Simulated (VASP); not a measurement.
Set up this calculation in VASP 6.6.1, as the native input.

```yaml
Task: single point
Functional: PBE
Potentials_or_basis: VASP PAW PBE potentials, release 64 (Al, Cu)
Cutoff: 520 eV
k_mesh: 6 × 6 × 4
Occupations: gaussian, width 0.1 eV
Spin: no spin polarisation
Dipole_correction: no
Further_INCAR_settings: ALGO = Fast; EDIFF = 1e-06; NBANDS = 20
```

The structure of Al4Cu lies in POSCAR:

```
Al4Cu
1.0
    4.5229694700      0.0000000000      0.0000000000
   -2.2614847300      3.9170064600      0.0000000000
    0.0000000000      0.0000000000      4.0768164500
Al Cu
4 1
Direct
    0.6666666700      0.3333333300      0.5000000000
    0.1492243700      0.8507756300      0.5000000000
    0.1492243700      0.2984487500      0.5000000000
    0.7015512500      0.8507756300      0.5000000000
    0.6666666700      0.3333333300      0.0000000000
```

The cell was generated, and may not be a known phase.

One way to write it, as run:

INCAR

```
SYSTEM = Al4Cu
ALGO = Fast
EDIFF = 1E-6
ENCUT = 520
GGA = PE
ISIF = 2
ISMEAR = 0
LASPH = .TRUE.
LCHARG = .TRUE.
LELF = .TRUE.
LREAL = .FALSE.
LVHAR = .TRUE.
LWAVE = .FALSE.
NBANDS = 20
NELM = 80
PREC = Accurate
SIGMA = 0.1
```

KPOINTS

```
k-points
0
G
  6 6 4
  0 0 0
```

Potentials or basis: VASP PAW PBE potentials, release 64 (Al, Cu).

Run with:

```sh
$ cat potpaw_PBE.64/Al/POTCAR potpaw_PBE.64/Cu/POTCAR > POTCAR
$ mpirun -np 1 vasp_std > vasp.out
```

Results of the run:

```yaml
Pressure: 71.7 GPa
Largest_force: 9.802 eV/Å
Band_gap_on_the_k_mesh: zero (an odd number of electrons rules out a gap without spin polarisation)
```

Caveat: the k points lie up to 0.39 Å⁻¹ apart, too coarse for converged energies and pressures of a metal; forces of over 1 eV/Å act on the atoms, so gaps and moduli don't describe the material at rest.

Wall time 23 s on 1 thread of Intel(R) Xeon(R) 6975P-C (Granite Rapids) (shared host), peak memory 0.19 GiB.
